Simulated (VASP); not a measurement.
# BN (P6_3mc) in VASP: relaxation of cell and atoms with PBE

Aim: the relaxation of cell and atoms of BN with PBE.

Everything below comes from runs of VASP 6.6.1. Logs are shortened: lines on timing, memory, paths and dates and some standing lists are left out, and cuts for length are marked.

### Step 1. The cell of the first run

It takes space group P6_3mc (No. 186, hexagonal). Conventional cell: a = 2.540 Å, b = 2.540 Å, c = 4.200 Å, α = 90.00°, β = 90.00°, γ = 120.00°. Within 2.1 Å of B (site symmetry 3m) lie 4 N at 1.55 to 1.58 Å. N (site symmetry 3m) has 4 B at 1.55 to 1.58 Å within 2.1 Å.

### Step 2. Relaxation of cell and atoms, PBE

INCAR

```
SYSTEM = BN
  PREC = Accurate
  ENCUT = 600
  EDIFF = 1E-7
  ISMEAR = 0
  SIGMA = 0.02
  LREAL = .FALSE.
  LASPH = .TRUE.
  NELM = 120
  ALGO = Normal
  ISIF = 3
  LWAVE = .FALSE.
  LCHARG = .FALSE.
  GGA = PE
  IBRION = 2
  NSW = 100
  EDIFFG = -0.002
  GGA_COMPAT = .FALSE.
  NELMIN = 4
```

KPOINTS

```
Automatic mesh
0
G
  12 12 6
  0 0 0
```

POSCAR

```
BN
1.0
    2.5400000000      0.0000000000      0.0000000000
   -1.2700000000      2.1997045000      0.0000000000
    0.0000000000      0.0000000000      4.2000000000
B N
2 2
Direct
    0.3333333000      0.6666667000      0.0000000000
    0.6666667000      0.3333333000      0.5000000000
    0.3333333000      0.6666667000      0.3770000000
    0.6666667000      0.3333333000      0.8770000000
```

Potentials or basis: VASP PAW PBE potentials, release 64 (B, N).

Launch:

```sh
cat potpaw_PBE.64/B/POTCAR potpaw_PBE.64/N/POTCAR > POTCAR
mpirun -np 1 vasp_std > vasp.out
```

OUTCAR:

```text
SYSTEM = BN
   PREC = Accurate
   ENCUT = 600
   EDIFF = 1E-7
   ISMEAR = 0
   LREAL = .FALSE.
   LASPH = .TRUE.
   NELM = 120
   ISIF = 3
   GGA = PE
   IBRION = 2
   NSW = 100
   EDIFFG = -0.002
   NELMIN = 4

 ion  position               nearest neighbor table
   1  0.333  0.667  0.000-   4 1.55   4 1.55   4 1.55   3 1.58
   2  0.667  0.333  0.500-   3 1.55   3 1.55   3 1.55   4 1.58
   3  0.333  0.667  0.377-   2 1.55   2 1.55   2 1.55   1 1.58
   4  0.667  0.333  0.877-   1 1.55   1 1.55   1 1.55   2 1.58

  LATTYP: Found a hexagonal cell.
 ALAT       =     2.5400000000
 C/A-ratio  =     1.6535433071

  Lattice vectors:

 A1 = (   2.5400000000,   0.0000000000,   0.0000000000)
 A2 = (  -1.2700000000,   2.1997045000,   0.0000000000)
 A3 = (   0.0000000000,   0.0000000000,   4.2000000000)

Analysis of symmetry for initial positions (statically):
=====================================================================
 Subroutine PRICEL returns:
 Original cell was already a primitive cell.

 Routine SETGRP: Setting up the symmetry group for a
 hexagonal supercell.

 Subroutine GETGRP returns: Found 12 space group operations
 (whereof  6 operations were pure point group operations)
 out of a pool of 24 trial point group operations.

The static configuration has the point symmetry C_3v.
 The point group associated with its full space group is C_6v.

Analysis of symmetry for dynamics (positions and initial velocities):
=====================================================================
 Subroutine PRICEL returns:
 Original cell was already a primitive cell.

 Routine SETGRP: Setting up the symmetry group for a
 hexagonal supercell.

 Subroutine GETGRP returns: Found 12 space group operations
 (whereof  6 operations were pure point group operations)
 out of a pool of 24 trial point group operations.

The dynamic configuration has the point symmetry C_3v.
 The point group associated with its full space group is C_6v.

 Subroutine INISYM returns: Found 12 space group operations
 (whereof  6 operations are pure point group operations),
 and found     1 'primitive' translations

----------------------------------------------------------------------------------------

                                     Primitive cell

  volume of cell :      23.4664

  direct lattice vectors                    reciprocal lattice vectors
     2.540000000  0.000000000  0.000000000     0.393700787  0.227303258  0.000000000
    -1.270000000  2.199704500  0.000000000     0.000000000  0.454606516  0.000000000
     0.000000000  0.000000000  4.200000000     0.000000000  0.000000000  0.238095238

  length of vectors
     2.540000000  2.539999978  4.200000000     0.454606512  0.454606516  0.238095238

  position of ions in fractional coordinates (direct lattice)
     0.333333300  0.666666700  0.000000000
     0.666666700  0.333333300  0.500000000
     0.333333300  0.666666700  0.377000000
     0.666666700  0.333333300  0.877000000

  ion indices of the primitive-cell ions
   primitive index   ion index
                 1           1
                 2           2
                 3           3
                 4           4

----------------------------------------------------------------------------------------

 KPOINTS: Automatic mesh

Automatic generation of k-mesh.
 Grid dimensions read from file:
 generate k-points for:   12   12    6

 Generating k-lattice:

  Cartesian coordinates                     Fractional coordinates (reciprocal lattice)
     0.032808399  0.018941938  0.000000000     0.083333333  0.000000000  0.000000000
     0.000000000  0.037883876  0.000000000     0.000000000  0.083333333  0.000000000
     0.000000000  0.000000000  0.039682540     0.000000000  0.000000000  0.166666667

  Length of vectors
     0.037883876  0.037883876  0.039682540

  Shift w.r.t. Gamma in fractional coordinates (k-lattice)
     0.000000000  0.000000000  0.000000000

 Subroutine IBZKPT returns following result:
 ===========================================

 Found     76 irreducible k-points:

 Following reciprocal coordinates:
            Coordinates               Weight
  0.000000  0.000000  0.000000      1.000000
  0.083333  0.000000  0.000000      6.000000
  0.166667  0.000000  0.000000      6.000000
  0.250000  0.000000  0.000000      6.000000
  0.333333  0.000000  0.000000      6.000000
  0.416667  0.000000  0.000000      6.000000
[... 16 lines left out ...]
  0.250000  0.000000  0.166667     12.000000
  0.333333  0.000000  0.166667     12.000000
 [... further k-points ...]
   k-points           NKPTS =     76   k-points in BZ     NKDIM =     76   number of bands    NBANDS=     12
   number of dos      NEDOS =    301   number of ions     NIONS =      4
   total plane-waves  NPLWV =  14400
   dimension x,y,z NGX =    20 NGY =   20 NGZ =   36
   dimension x,y,z NGXF=    40 NGYF=   40 NGZF=   72
   ions per type =               2   2
   NGX,Y,Z   is equivalent  to a cutoff of  13.09, 13.09, 14.25 a.u.
   NGXF,Y,Z  is equivalent  to a cutoff of  26.18, 26.18, 28.50 a.u.
 SYSTEM =  BN
   PREC   = accura    normal or accurate (medium, high low for compatibility)
   ISTART =      0    job   : 0-new  1-cont  2-samecut
   ICHARG =      2    charge: 1-file 2-atom 10-const
   ISPIN  =      1    spin polarized calculation?
   LNONCOLLINEAR =      F non collinear calculations
   LSORBIT =      F    spin-orbit coupling
   LASPH  =      T    aspherical Exc in radial PAW
   ENCUT  =  600.0 eV  44.10 Ry    6.64 a.u.   5.07  5.07  8.39*2*pi/ulx,y,z
   NELM   =    120;   NELMIN=  4; NELMDL= -5     # of ELM steps
   EDIFF  = 0.1E-06   stopping-criterion for ELM
   LREAL  =      F    real-space projection
   EDIFFG = -.2E-02   stopping-criterion for IOM
   NSW    =    100    number of steps for IOM
   IBRION =      2    ionic relax: 0-MD 1-quasi-New 2-CG
   NFREE  =      1    steps in history (QN), initial steepest desc. (CG)
   ISIF   =      3    stress and relaxation
   ISYM   =      2    0-nonsym 1-usesym 2-fastsym
   POTIM  = 0.5000    time-step for ionic-motion
   TEBEG  =    0.0;   TEEND  =   0.0 temperature during run
   PSTRESS=    0.0 pullay stress
   NELECT =      16.0000    total number of electrons
   NUPDOWN=      -1.0000    fix difference up-down
   EMIN   =  10.00;   EMAX   =-10.00  energy-range for DOS
   EFERMI =   0.00;   METHOD = LEGACY
   ISMEAR =     0;   SIGMA  =   0.02  broadening in eV -4-tet -1-fermi 0-gaus
   EFERMI_NEDOS =   21; number of points for ismear=-14 and -15
   IALGO  =     38    algorithm
   IMIX   =      4    mixing-type and parameters
     AMIX     =   0.40;   BMIX     =  1.00
     AMIX_MAG =   1.60;   BMIX_MAG =  1.00
  volume/ion in A,a.u.               =       5.87        39.59
  Fermi-wavevector in a.u.,A,eV,Ry     =   1.440895  2.722897 28.248127  2.076179
  Thomas-Fermi vector in A             =   2.559588
   LORBIT       =      0    0 simple, 1 ext, 2 COOP (PROOUT), +10 PAW based schemes
   GGA     = PE    functional components
   LHFCALC =     F    Hartree Fock is set to
   AEXX    =    0.0000 exact exchange contribution
   IVDW    =     0    specifies the selected vdW correction
   LEPSILON=     F    determine dielectric tensor
   LRPA    =     F    only Hartree local field effects (RPA)
 conjugate gradient relaxation of ions
 non-spin polarized calculation
 Gauss-broadening in eV      SIGMA  =   0.02
  energy-cutoff  :      600.00
  volume of cell :       23.47
 maximum number of plane-waves:       801
   NGX = 11   NGY = 11   NGZ = 17

--------------------------------------- Ionic step        1  -------------------------------------------

 number of electron      16.0000002 magnetization

 Free energy of the ion-electron system (eV)
  ---------------------------------------------------
  ext. energy  EPLUGINS =         0.00000000
  ---------------------------------------------------
  free energy    TOTEN  =       -34.82770436 eV

  energy without entropy =      -34.82770436  energy(sigma->0) =      -34.82770436

------------------------ aborting loop because EDIFF is reached ----------------------------------------

  FORCE on cell =-STRESS in cart. coord.  units (eV):
  Direction    XX          YY          ZZ          XY          YZ          ZX
  --------------------------------------------------------------------------------------
  -------------------------------------------------------------------------------------
  Total        0.9938709      0.9938709      0.9792532      0.0000000      0.0000000      0.0000000
  in kB       67.8567727     67.8567711     66.8587451      0.0000000      0.0000000      0.0000000
  external PRESSURE =      67.5240963 kB  Pullay stress =       0.0000000 kB
[... 251 lines left out ...]
  energy  without entropy=      -34.8386101319  energy(sigma->0) =      -34.83861013

--------------------------------------- Ionic step        8  -------------------------------------------

 number of electron      16.0000003 magnetization

 Free energy of the ion-electron system (eV)
  ---------------------------------------------------
  ext. energy  EPLUGINS =         0.00000000
  ---------------------------------------------------
  free energy    TOTEN  =       -34.83861148 eV

  energy without entropy =      -34.83861148  energy(sigma->0) =      -34.83861148

 E-fermi :   7.5784     XC(G=0): -12.7619

 val. band max:        7.4299801123   @ k =   0.0000   0.0000   0.0000
 cond. band min:      12.6393273390   @ k =   0.3333   0.3333   0.0000
 fundamental gap:      5.2093472267
 Fermi energy:         7.5783883948

 k-point     1 :       0.0000    0.0000    0.0000
  band No.  band energies     occupation
      1     -12.8573      2.00000
      2      -8.7497      2.00000
      3      -3.3907      2.00000
      4       5.3264      2.00000
      5       5.3264      2.00000
      6       7.1674      2.00000
      7       7.4300      2.00000
      8       7.4300      2.00000
      9      15.7624      0.00000
     10      15.7624      0.00000
     11      15.9837      0.00000
     12      16.8364      0.00000
[... 331 lines left out ...]
 k-point    24 :       0.3333    0.0000    0.1667
  band No.  band energies     occupation
      1     -10.4357      2.00000
      2      -7.7135      2.00000
      3      -1.3129      2.00000
      4       0.1265      2.00000
      5       1.4978      2.00000
      6       3.1785      2.00000
      7       4.9670      2.00000
      8       5.5449      2.00000
      9      14.2631      0.00000
     10      15.7266      0.00000
     11      18.2947      0.00000
     12      18.3627      0.00000

 [... further k-points ...]

------------------------ aborting loop because EDIFF is reached ----------------------------------------

  FORCE on cell =-STRESS in cart. coord.  units (eV):
  Direction    XX          YY          ZZ          XY          YZ          ZX
  --------------------------------------------------------------------------------------
  -------------------------------------------------------------------------------------
  Total        0.0001859      0.0001859      0.0003485      0.0000000      0.0000000      0.0000000
  in kB        0.0124796      0.0124796      0.0233883      0.0000000      0.0000000      0.0000000
  external PRESSURE =       0.0161158 kB  Pullay stress =       0.0000000 kB
[... 19 lines left out ...]
  FREE ENERGIE OF THE ION-ELECTRON SYSTEM (eV)
  ---------------------------------------------------
  free  energy   TOTEN  =       -34.8386114790 eV

  energy  without entropy=      -34.8386114790  energy(sigma->0) =      -34.83861148

 reached required accuracy - stopping structural energy minimisation
```

It took 60 s on 1 thread of Intel Xeon 8481C, shared host; peak memory 0.15 GiB.

What came out:

| Item | Value |
| --- | --- |
| Free energy | -34.8386 eV |
| Relaxed volume | 5.97 Å³/atom |
| Relaxed cell | a = 2.554 Å, b = 2.554 Å, c = 4.224 Å, α = 90.00°, β = 90.00°, γ = 120.00° |
| Space group after relaxing (to 0.1 Å) | P6_3mc (No. 186) |
| Energy gained by relaxing | 2.7 meV/atom |
| Ionic steps | 8 |
| Pressure after relaxing | 0.0 GPa |
| Band gap on the k mesh | 5.21 eV (least direct gap 8.24 eV) |

The path:
```
step  energy change (eV)  largest force (eV/Å)  pressure (GPa)  volume (Å³)
   1              0.0000                0.2478            6.75        23.47
   2              0.0032                0.3290           -6.72        24.32
   3             -0.0109                0.0271            0.22        23.86
   4             -0.0109                0.0216            0.33        23.85
   5             -0.0109                0.0257           -0.11        23.88
   6             -0.0109                0.0041            0.10        23.87
   7             -0.0109                0.0030           -0.06        23.88
   8             -0.0109                0.0002            0.00        23.87
```

Final structure:
```yaml
crystal:
  lattice:
    - [2.55448, 0.00000, 0.00000]
    - [-1.27724, 2.21225, 0.00000]
    - [0.00000, 0.00000, 4.22433]
  atoms:
    - { symbol: B, position: [0.33333, 0.66667, 0.00120] }
    - { symbol: B, position: [0.66667, 0.33333, 0.50120] }
    - { symbol: N, position: [0.33333, 0.66667, 0.37580] }
    - { symbol: N, position: [0.66667, 0.33333, 0.87580] }
```

Levels at points of the mesh, in eV from the valence-band top:
```csv
k point,band 4,band 5,band 6,band 7,band 8,band 9,band 10,band 11,band 12
"(0.00, 0.00, 0.00)",-2.10,-2.10,-0.26,0.00,0.00,8.33,8.33,8.55,9.41
"(0.50, 0.00, 0.00)",-7.74,-6.85,-4.93,-4.36,-2.09,6.68,7.94,10.56,11.39
"(0.00, 0.00, 0.50)",-5.67,-1.17,-1.17,-1.16,-1.16,9.40,9.40,9.88,9.88
"(0.50, 0.00, 0.50)",-9.93,-3.73,-3.73,-3.53,-3.53,6.56,6.56,9.97,9.97
```

A k mesh can miss the band edges.
